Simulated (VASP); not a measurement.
Crystal: W.

```xyz
1
Lattice="-1.5852 1.5852 1.5852 1.5852 -1.5852 1.5852 1.5852 1.5852 -1.5852" Properties=species:S:1:pos:R:3 pbc="T T T"
W     0.0000    0.0000    0.0000
```

Program: VASP 6.6.1. Alike in all runs: task single point; cell as given; k mesh 10 × 10 × 10; smearing fermi-dirac 0.1 eV.

Problem. Order these runs on this cell by their pressure, lowest first.
A. level LDA; potentials or basis VASP PAW LDA potentials, release 64 (W_sv); spin off; cutoff (eV) 500
B. level PBE; potentials or basis VASP PAW PBE potentials, release 64 (W_sv); spin non-collinear, zero start, SOC; cutoff (eV) 500
C. level r2SCAN; potentials or basis VASP PAW PBE potentials, release 64 (W_sv); spin off; cutoff (eV) 550

Solution. A (-8.3 GPa), C (0.9 GPa), B (5.8 GPa).

Caveats: the PAW data sets were made with another functional, which shifts forces and pressure a little (at least some runs); the cell stands under tension (at least some runs); the cell stands under pressure (at least some runs).

Timing: 3 timed runs behind this took 5.4 to 32 s of wall time each, on one MPI rank of AMD EPYC (Zen 3) or Intel Xeon 8481C. The hosts were shared with other jobs.
